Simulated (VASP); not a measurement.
# ZnAu (P-6m2) in VASP: notebook

Runs on ZnAu. Level: PBE. Tasks: single point, relaxation of cell and atoms.

Program: VASP 6.6.1. These are calculated values, not measurements. Logs are shortened: lines on timing, memory, paths and dates and some standing lists are left out, and cuts for length are marked.

### 1 The cell of the first run

It takes space group P-6m2 (No. 187, hexagonal). The conventional cell has a = 3.277 Å, b = 3.277 Å, c = 3.197 Å, α = 90.00°, β = 90.00°, γ = 120.00°. Zn (site symmetry -6m2) has 6 Au at 2.48 Å and 8 Zn at 3.20 to 3.28 Å within 3.3 Å. Au (site symmetry -6m2) has 6 Zn at 2.48 Å and 8 Au at 3.20 to 3.28 Å within 3.3 Å.

### 2 Single point, PBE

The input, INCAR:

```
SYSTEM = ZnAu
  PREC = Accurate
  ENCUT = 520
  EDIFF = 1E-7
  ISMEAR = 0
  SIGMA = 0.1
  LREAL = .FALSE.
  LASPH = .TRUE.
  NELM = 100
  ALGO = Normal
  ISIF = 2
  LWAVE = .FALSE.
  LCHARG = .TRUE.
  GGA = PE
  LELF = .TRUE.
  LVHAR = .TRUE.
  NBANDS = 18
```

The input, KPOINTS:

```
Automatic mesh
0
G
  6 6 6
  0 0 0
```

The input, POSCAR:

```
ZnAu
1.0
    3.2774334204      0.0000000000      0.0000000000
   -1.6387167102      2.8383406013      0.0000000000
    0.0000000000      0.0000000000      3.1966400814
Zn Au
1 1
Direct
    0.0000000000      0.0000000000      0.0000000000
    0.6666666667      0.3333333333      0.5000000000
```

Potentials or basis: VASP PAW PBE potentials, release 64 (Zn, Au).

Started as:

```
> cat potpaw_PBE.64/Zn/POTCAR potpaw_PBE.64/Au/POTCAR > POTCAR
> mpirun -np 1 vasp_std > vasp.out
```

OUTCAR:

```text
SYSTEM = ZnAu
   PREC = Accurate
   ENCUT = 520
   EDIFF = 1E-7
   ISMEAR = 0
   LREAL = .FALSE.
   LASPH = .TRUE.
   NELM = 100
   ISIF = 2
   GGA = PE

 ion  position               nearest neighbor table
   1  0.000  0.000  0.000-   2 2.48   2 2.48   2 2.48   2 2.48   2 2.48   2 2.48
   2  0.667  0.333  0.500-   1 2.48   1 2.48   1 2.48   1 2.48   1 2.48   1 2.48

  LATTYP: Found a hexagonal cell.
 ALAT       =     3.2774334204
 C/A-ratio  =     0.9753485949

  Lattice vectors:

 A1 = (   3.2774334204,   0.0000000000,   0.0000000000)
 A2 = (  -1.6387167102,   2.8383406013,   0.0000000000)
 A3 = (   0.0000000000,   0.0000000000,   3.1966400814)

Analysis of symmetry for initial positions (statically):
=====================================================================
 Subroutine PRICEL returns:
 Original cell was already a primitive cell.

 Routine SETGRP: Setting up the symmetry group for a
 hexagonal supercell.

 Subroutine GETGRP returns: Found 12 space group operations
 (whereof 12 operations were pure point group operations)
 out of a pool of 24 trial point group operations.

The static configuration has the point symmetry D_3h.

Analysis of symmetry for dynamics (positions and initial velocities):
=====================================================================
 Subroutine PRICEL returns:
 Original cell was already a primitive cell.

 Routine SETGRP: Setting up the symmetry group for a
 hexagonal supercell.

 Subroutine GETGRP returns: Found 12 space group operations
 (whereof 12 operations were pure point group operations)
 out of a pool of 24 trial point group operations.

The dynamic configuration has the point symmetry D_3h.

 Subroutine INISYM returns: Found 12 space group operations
 (whereof 12 operations are pure point group operations),
 and found     1 'primitive' translations

----------------------------------------------------------------------------------------

                                     Primitive cell

  volume of cell :      29.7367

  direct lattice vectors                    reciprocal lattice vectors
     3.277433420  0.000000000  0.000000000     0.305116801  0.176159267  0.000000000
    -1.638716710  2.838340601  0.000000000     0.000000000  0.352318534  0.000000000
     0.000000000  0.000000000  3.196640081     0.000000000  0.000000000  0.312828462

  length of vectors
     3.277433420  3.277433420  3.196640081     0.352318534  0.352318534  0.312828462

  position of ions in fractional coordinates (direct lattice)
     0.000000000  0.000000000  0.000000000
     0.666666667  0.333333333  0.500000000

[... 76 lines left out ...]
   EDIFF  = 0.1E-06   stopping-criterion for ELM
   LREAL  =      F    real-space projection
   EDIFFG = 0.1E-05   stopping-criterion for IOM
   NSW    =      0    number of steps for IOM
   IBRION =     -1    ionic relax: 0-MD 1-quasi-New 2-CG
   NFREE  =      0    steps in history (QN), initial steepest desc. (CG)
   ISIF   =      2    stress and relaxation
   ISYM   =      2    0-nonsym 1-usesym 2-fastsym
   POTIM  = 0.5000    time-step for ionic-motion
   TEBEG  =    0.0;   TEEND  =   0.0 temperature during run
   PSTRESS=    0.0 pullay stress
   NELECT =      23.0000    total number of electrons
   NUPDOWN=      -1.0000    fix difference up-down
   EMIN   =  10.00;   EMAX   =-10.00  energy-range for DOS
   EFERMI =   0.00;   METHOD = LEGACY
   ISMEAR =     0;   SIGMA  =   0.10  broadening in eV -4-tet -1-fermi 0-gaus
   EFERMI_NEDOS =   21; number of points for ismear=-14 and -15
   IALGO  =     38    algorithm
   IMIX   =      4    mixing-type and parameters
     AMIX     =   0.40;   BMIX     =  1.00
     AMIX_MAG =   1.60;   BMIX_MAG =  1.00
  volume/ion in A,a.u.               =      14.87       100.34
  Fermi-wavevector in a.u.,A,eV,Ry     =   1.502750  2.839786 30.725459  2.258258
  Thomas-Fermi vector in A             =   2.613950
   LORBIT       =      0    0 simple, 1 ext, 2 COOP (PROOUT), +10 PAW based schemes
   GGA     = PE    functional components
   LHFCALC =     F    Hartree Fock is set to
   AEXX    =    0.0000 exact exchange contribution
   IVDW    =     0    specifies the selected vdW correction
   LEPSILON=     F    determine dielectric tensor
   LRPA    =     F    only Hartree local field effects (RPA)
 non-spin polarized calculation
 Gauss-broadening in eV      SIGMA  =   0.10
  energy-cutoff  :      520.00
  volume of cell :       29.74
 maximum number of plane-waves:       819
   NGX = 13   NGY = 13   NGZ = 11

 number of electron      23.0000023 magnetization

 Free energy of the ion-electron system (eV)
  ---------------------------------------------------
  ext. energy  EPLUGINS =         0.00000000
  ---------------------------------------------------
  free energy    TOTEN  =        -4.07416076 eV

  energy without entropy =       -4.07296410  energy(sigma->0) =       -4.07356243

 E-fermi :   7.5792     XC(G=0): -12.5367

 val. band max:        7.4978428137   @ k =   0.3333   0.3333   0.5000
 cond. band min:       7.6137576806   @ k =   0.3333   0.3333   0.1667
 fundamental gap:      0.1159148669
 Fermi energy:         7.5791934515

 k-point     1 :       0.0000    0.0000    0.0000
  band No.  band energies     occupation
      1      -3.4510      2.00000
      2      -1.1158      2.00000
      3      -0.2045      2.00000
      4      -0.2045      2.00000
      5      -0.0656      2.00000
      6      -0.0656      2.00000
[... 481 lines left out ...]
      5       0.1333      2.00000
      6       0.7238      2.00000
[... 10 lines left out ...]
     17      18.3759      0.00000
     18      21.3422      0.00000

 [... further k-points ...]

------------------------ aborting loop because EDIFF is reached ----------------------------------------

  FORCE on cell =-STRESS in cart. coord.  units (eV):
  Direction    XX          YY          ZZ          XY          YZ          ZX
  --------------------------------------------------------------------------------------
  -------------------------------------------------------------------------------------
  Total        5.4195413      5.4195413      6.8090080      0.0000000      0.0000000      0.0000000
  in kB      291.9987452    291.9987452    366.8616383      0.0000000      0.0000000      0.0000000
  external PRESSURE =     316.9530429 kB  Pullay stress =       0.0000000 kB

 VOLUME and BASIS-vectors are now :
 -----------------------------------------------------------------------------
  energy-cutoff  :      520.00
  volume of cell :       29.74
      direct lattice vectors                 reciprocal lattice vectors
     3.277433420  0.000000000  0.000000000     0.305116801  0.176159267  0.000000000
    -1.638716710  2.838340601  0.000000000     0.000000000  0.352318534  0.000000000
     0.000000000  0.000000000  3.196640081     0.000000000  0.000000000  0.312828462

 POSITION                                       TOTAL-FORCE (eV/Angst)
 -----------------------------------------------------------------------------------
      0.00000      0.00000      0.00000         0.000000     -0.000000      0.000000
      1.63872      0.94611      1.59832        -0.000000      0.000000      0.000000
 -----------------------------------------------------------------------------------
    total drift:                               -0.000000      0.000000      0.000000

  FREE ENERGIE OF THE ION-ELECTRON SYSTEM (eV)
  ---------------------------------------------------
  free  energy   TOTEN  =        -4.0741607598 eV

  energy  without entropy=       -4.0729640982  energy(sigma->0) =       -4.07356243
```

Wall time 17 s (1 thread of Oxide Virtual Turin-like, shared host); peak memory 0.11 GiB.

What came out:

```yaml
Free_energy: -4.0742 eV
Pressure: 31.7 GPa
Band_gap_on_the_k_mesh: zero (an odd number of electrons rules out a gap without spin polarisation)
```

Caveat: the k points lie up to 0.37 Å⁻¹ apart, too coarse for converged energies and pressures of a metal; spin-orbit coupling is left out, which moves the levels of the heavy elements.

### 3 Single point, PBE

This run uses another cell than the first one, of 18.11 Å³/atom.

The input, INCAR:

```
  PREC = Accurate
  ENCUT = 520
  EDIFF = 1E-6
  ISMEAR = 0
  SIGMA = 0.1
  LREAL = False
  LASPH = True
  NELM = 80
  ALGO = Normal
  ISIF = 2
  LWAVE = False
  LCHARG = True
  GGA = PE
  LELF = True
  LVHAR = True
  NBANDS = 18
```

The input, KPOINTS:

```
Automatic mesh
0
Gamma
  6 6 6
```

The input, POSCAR:

```
ZnAu
1.0
    3.5148114100      0.0000000000      0.0000000000
   -1.7574057050      3.0439159706      0.0000000000
    0.0000000000      0.0000000000      3.3855307302
Zn Au
1 1
Direct
    0.0000000000      0.0000000000      0.0000000000
    0.6666666667      0.3333333333      0.5000000000
```

Potentials or basis: VASP PAW PBE potentials, release 64 (Zn, Au).

Started as:

```
> cat potpaw_PBE.64/Zn/POTCAR potpaw_PBE.64/Au/POTCAR > POTCAR
> mpirun -np 1 vasp_std > vasp.out
```

Wall time 26 s (1 thread of Oxide Virtual Turin-like, shared host); peak memory 0.13 GiB.

It converged, with:

```
Free energy            : -4.6024 eV
Pressure               : 0.4 GPa
Band gap on the k mesh : zero (an odd number of electrons rules out a gap without spin polarisation)
```

Levels at points of the mesh, in eV from the Fermi level:
| k point | band 10 | band 11 | band 12 | band 13 | band 14 | band 15 |
| --- | --- | --- | --- | --- | --- | --- |
| (0.00, 0.00, 0.00) | -3.89 | -3.89 | 4.07 | 7.63 | 7.63 | 8.38 |
| (0.50, 0.00, 0.00) | -3.79 | -3.73 | -2.45 | 3.24 | 8.16 | 8.59 |
| (0.00, 0.00, 0.50) | -4.19 | -4.19 | -3.01 | 9.11 | 9.11 | 10.81 |
| (0.50, 0.00, 0.50) | -3.54 | -1.41 | -0.72 | 0.73 | 2.81 | 8.55 |

Caveat: spin-orbit coupling is left out, which moves the levels of the heavy elements.

### 4 Relaxation of cell and atoms, PBE

This run uses another cell than the first one, of 15.98 Å³/atom.

The input, INCAR:

```
ALGO = Fast
EDIFF = 1E-6
EDIFFG = -0.04
ENCUT = 600
GGA = PE
IBRION = 2
ISIF = 3
ISMEAR = 0
LASPH = True
LCHARG = False
LREAL = False
LWAVE = False
NELM = 80
NSW = 90
PREC = Accurate
SIGMA = 0.1
```

The input, KPOINTS:

```
k-points
0
Gamma
  6 6 4
```

The input, POSCAR:

```
ZnAu
1.0
    2.9088116082      0.0000000000      0.0000000000
   -1.4544058041      2.5191047476      0.0000000000
    0.0000000000      0.0000000000      4.3616421004
Zn Au
1 1
Direct
    0.6666666667      0.3333333333      0.0000000000
    0.0000000000      0.0000000000      0.5000000000
```

Potentials or basis: VASP PAW PBE potentials, release 64 (Zn, Au).

Started as:

```
> cat potpaw_PBE.64/Zn/POTCAR potpaw_PBE.64/Au/POTCAR > POTCAR
> mpirun -np 1 vasp_std > vasp.out
```

OUTCAR:

```text
EDIFF = 1E-6
   EDIFFG = -0.04
   ENCUT = 600
   GGA = PE
   IBRION = 2
   ISIF = 3
   ISMEAR = 0
   LASPH = True
   LREAL = False
   NELM = 80
   NSW = 90
   PREC = Accurate

 ion  position               nearest neighbor table
   1  0.667  0.333  0.000-   2 2.75   2 2.75   2 2.75   2 2.75   2 2.75   2 2.75
   2  0.000  0.000  0.500-   1 2.75   1 2.75   1 2.75   1 2.75   1 2.75   1 2.75

  LATTYP: Found a hexagonal cell.
 ALAT       =     2.9088116082
 C/A-ratio  =     1.4994584345

  Lattice vectors:

 A1 = (   2.9088116082,   0.0000000000,   0.0000000000)
 A2 = (  -1.4544058041,   2.5191047476,   0.0000000000)
 A3 = (   0.0000000000,   0.0000000000,   4.3616421004)

Analysis of symmetry for initial positions (statically):
=====================================================================
 Subroutine PRICEL returns:
 Original cell was already a primitive cell.

 Routine SETGRP: Setting up the symmetry group for a
 hexagonal supercell.

 Subroutine GETGRP returns: Found 12 space group operations
 (whereof 12 operations were pure point group operations)
 out of a pool of 24 trial point group operations.

The static configuration has the point symmetry D_3h.

Analysis of symmetry for dynamics (positions and initial velocities):
[... 154 lines left out ...]
  ext. energy  EPLUGINS =         0.00000000
  ---------------------------------------------------
  free energy    TOTEN  =        -4.66176604 eV

  energy without entropy =       -4.66069457  energy(sigma->0) =       -4.66123031

------------------------ aborting loop because EDIFF is reached ----------------------------------------

  FORCE on cell =-STRESS in cart. coord.  units (eV):
  Direction    XX          YY          ZZ          XY          YZ          ZX
  --------------------------------------------------------------------------------------
  -------------------------------------------------------------------------------------
  Total        0.8938019      0.8938019      0.8234088      0.0000000     -0.0000000      0.0000000
  in kB       44.8063957     44.8063957     41.2775800      0.0000000     -0.0000000      0.0000000
  external PRESSURE =      43.6301238 kB  Pullay stress =       0.0000000 kB
[... 59 lines left out ...]
--------------------------------------- Ionic step        3  -------------------------------------------

 number of electron      22.9999986 magnetization

 Free energy of the ion-electron system (eV)
  ---------------------------------------------------
  ext. energy  EPLUGINS =         0.00000000
  ---------------------------------------------------
  free energy    TOTEN  =        -4.67623560 eV

  energy without entropy =       -4.67516177  energy(sigma->0) =       -4.67569868

 E-fermi :   6.2033     XC(G=0): -12.0269

 val. band max:        5.9270842387   @ k =   0.3333   0.1667   0.5000
 cond. band min:       6.2337050092   @ k =   0.5000   0.0000   0.0000
 fundamental gap:      0.3066207705
 Fermi energy:         6.2032846894

 k-point     1 :       0.0000    0.0000    0.0000
  band No.  band energies     occupation
      1      -3.7026      2.00000
      2      -1.5811      2.00000
      3      -1.0503      2.00000
      4      -1.0503      2.00000
      5      -0.8168      2.00000
      6      -0.8168      2.00000
      7       0.3066      2.00000
      8       1.6651      2.00000
      9       1.6651      2.00000
     10       2.9271      2.00000
     11       2.9271      2.00000
     12       4.9883      2.00000
     13       8.3403      0.00000
     14      20.1141      0.00000
[... 388 lines left out ...]
  FREE ENERGIE OF THE ION-ELECTRON SYSTEM (eV)
  ---------------------------------------------------
  free  energy   TOTEN  =        -4.6762355964 eV

  energy  without entropy=       -4.6751617736  energy(sigma->0) =       -4.67569868

 reached required accuracy - stopping structural energy minimisation
```

OSZICAR:

```text
N       E                     dE             d eps       ncg     rms          rms(c)
DAV:   1     0.138947395804E+03    0.13895E+03   -0.12850E+04   630   0.222E+03
DAV:   2    -0.493616737913E-02   -0.13895E+03   -0.13452E+03   651   0.378E+02
DAV:   3    -0.505463679652E+01   -0.50497E+01   -0.50336E+01   749   0.787E+01
[... 31 lines left out ...]
RMM:   6    -0.467623839006E+01   -0.59054E-05   -0.41425E-04   636   0.182E-01    0.394E-02
RMM:   7    -0.467623762281E+01    0.76725E-06   -0.77890E-05   632   0.104E-01    0.260E-02
RMM:   8    -0.467623670646E+01    0.91636E-06   -0.40049E-05   630   0.698E-02    0.142E-02
RMM:   9    -0.467623546532E+01    0.12411E-05   -0.15241E-05   587   0.523E-02    0.311E-03
RMM:  10    -0.467623559636E+01   -0.13103E-06   -0.37650E-06   423   0.140E-02
   3 F= -.46762356E+01 E0= -.46756987E+01  d E =-.144696E-01
```

CONTCAR:

```text
ZnAu
   1.00000000000000
     2.9430322737761769   -0.0000000000000000    0.0000000000000000
    -1.4715161368880885    2.5487407133260538   -0.0000000000000000
    -0.0000000000000000   -0.0000000000000000    4.4089133520139869
  Zn              Au
     1     1
Direct
     0.6666666667000030    0.3333333332999970    0.0000000000000000
     0.0000000000000000    0.0000000000000000    0.5000000000000000

  0.00000000E+00  0.00000000E+00  0.00000000E+00
  0.00000000E+00  0.00000000E+00  0.00000000E+00
```

It took 53 s on 1 thread of Oxide Virtual Turin-like, shared host; peak memory 0.13 GiB.

What came out:

- Free energy: -4.6762 eV
- Relaxed volume: 16.54 Å³/atom
- Relaxed cell: a = 2.943 Å, b = 2.943 Å, c = 4.409 Å, α = 90.00°, β = 90.00°, γ = 120.00°
- Space group after relaxing (to 0.1 Å): P-6m2 (No. 187)
- Energy gained by relaxing: 7.2 meV/atom
- Ionic steps: 3
- Pressure after relaxing: 0.1 GPa
- Band gap on the k mesh: zero (an odd number of electrons rules out a gap without spin polarisation)

The path:
```
step  energy change (eV)  largest force (eV/Å)  pressure (GPa)  volume (Å³)
   1              0.0000                0.0000            4.36        31.96
   2             -0.0055                0.0000           -2.92        34.02
   3             -0.0145                0.0000            0.08        33.07
```

Final structure:
```cif
data_structure
_symmetry_space_group_name_H-M 'P 1'
_symmetry_Int_Tables_number 1
_cell_length_a 2.9430
_cell_length_b 2.9430
_cell_length_c 4.4089
_cell_angle_alpha 90.000
_cell_angle_beta 90.000
_cell_angle_gamma 120.000
_cell_volume 33.07
loop_
_atom_site_label
_atom_site_type_symbol
_atom_site_fract_x
_atom_site_fract_y
_atom_site_fract_z
_atom_site_occupancy
Zn1 Zn 0.66667 0.33333 0.00000 1
Au1 Au 0.00000 0.00000 0.50000 1
```

Caveat: the k points lie up to 0.41 Å⁻¹ apart in the final cell, too coarse for converged energies and pressures of a metal; spin-orbit coupling is left out, which moves the levels of the heavy elements.

[end of part 1 of 2]

The gap in the log of VASP goes by the Fermi energy; the results here count the filled bands.